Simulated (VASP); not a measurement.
A run of VASP 6.6.1 is set up as follows.

Contents of INCAR:

```
SYSTEM = Cr
  PREC = Accurate
  ENCUT = 520
  EDIFF = 1E-6
  ISMEAR = 1
  SIGMA = 0.03
  LREAL = .False.
  LASPH = .True.
  NELM = 100
  ALGO = Normal
  ISIF = 2
  LWAVE = .False.
  LCHARG = .False.
  GGA = CA
  NBANDS = 12
```

KPOINTS

```
regular mesh
0
Gamma
  16 16 16
  0 0 0
```

The input POSCAR:

```
Cr
1.0
   -1.3942485114      1.3942485114      1.3942485114
    1.3942485114     -1.3942485114      1.3942485114
    1.3942485114      1.3942485114     -1.3942485114
Cr
1
Direct
    0.0000000000      0.0000000000      0.0000000000
```

Potentials or basis: VASP PAW LDA potentials, release 64 (Cr_pv).

Command:

```bash
$ cat potpaw_LDA.64/Cr_pv/POTCAR > POTCAR
$ mpirun -np 1 vasp_std > vasp.out
```

**Question.** What does it give for the band gap on the k mesh?

**Answer.** Zero (band 6 reaches 14.42 eV, above the bottom of band 7 at 10.72 eV).

**Question.** What does it give for the pressure?

**Answer.** 0.1 GPa.

Caveat: the run has no spin polarisation. Spin polarisation is off, so any magnetic state and its effect on volume and gap are missing.

Run time: the LDA single point behind this took 8 s of wall time on one MPI rank of Intel Xeon Platinum 8488C (Sapphire Rapids). The host was shared, so the time is rough.
